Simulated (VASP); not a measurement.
Cu: relaxation of cell and atoms with PBEsol

Crystal: Cu.

```
CELL_PARAMETERS angstrom
-1.43419 1.43419 1.43419
1.43419 -1.43419 1.43419
1.43419 1.43419 -1.43419
ATOMIC_POSITIONS crystal
Cu 0.00000 0.00000 0.00000
```

This isn't the form of Cu at room conditions, which is fcc.

| Quantity | Value |
| --- | --- |
| Program | VASP 6.6.1 |
| Task | relaxation of cell and atoms |
| Functional | PBEsol |
| Potentials or basis | VASP PAW PBE potentials, release 64 (Cu) |
| Cutoff | 600 eV |
| k mesh | 20 × 20 × 20 |
| Occupations | gaussian, width 0.1 eV |
| Spin | no spin polarisation |
| Dipole correction | no |
| Further INCAR settings | ALGO = Normal; EDIFF = 1e-07; IBRION = 2; EDIFFG = -0.002; NSW = 100; ISIF = 3 |

```yaml
Relaxed_volume: 11.41 Å³/atom
Relaxed_cell: a = 2.456 Å, b = 2.456 Å, c = 2.456 Å, α = 109.47°, β = 109.47°, γ = 109.47°
Space_group_after_relaxing_to_0.1_Å: Im-3m (No. 229)
Energy_gained_by_relaxing: 6.4 meV/atom
Ionic_steps: 3
Pressure_after_relaxing: 0.0 GPa
Band_gap_on_the_k_mesh: zero (an odd number of electrons rules out a gap without spin polarisation)
```

The path:
```tsv
step	energy change (eV)	largest force (eV/Å)	pressure (GPa)	volume (Å³)
1	0.0000	0.0000	-5.00	11.80
2	-0.0041	0.0000	3.38	11.18
3	-0.0064	0.0000	0.01	11.41
```

Final structure:
```yaml
crystal:
  lattice:
    - [-1.41808, 1.41808, 1.41808]
    - [1.41808, -1.41808, 1.41808]
    - [1.41808, 1.41808, -1.41808]
  atoms:
    - { symbol: Cu, position: [0.00000, 0.00000, 0.00000] }
```

Levels at points of the mesh, in eV from the Fermi level:
| k point | band 1 | band 2 | band 3 | band 4 | band 5 | band 6 | band 7 | band 8 | band 9 |
| --- | --- | --- | --- | --- | --- | --- | --- | --- | --- |
| (0.00, 0.00, 0.00) | -9.65 | -3.22 | -3.22 | -3.22 | -2.14 | -2.14 | 25.39 | 25.39 | 25.39 |
| (0.50, 0.00, 0.00) | -5.24 | -3.97 | -2.19 | -2.03 | -1.37 | -0.71 | 4.52 | 17.76 | 17.93 |
| (0.50, 0.50, 0.50) | -4.83 | -4.83 | -1.55 | -1.55 | -1.55 | 8.31 | 8.31 | 8.31 | 13.85 |

Wall time 50 s on 1 thread of Intel Xeon 8481C, with other jobs on the host, peak memory 0.16 GiB.

Caveat: the PAW data sets were made with another functional, which shifts forces and pressure a little.
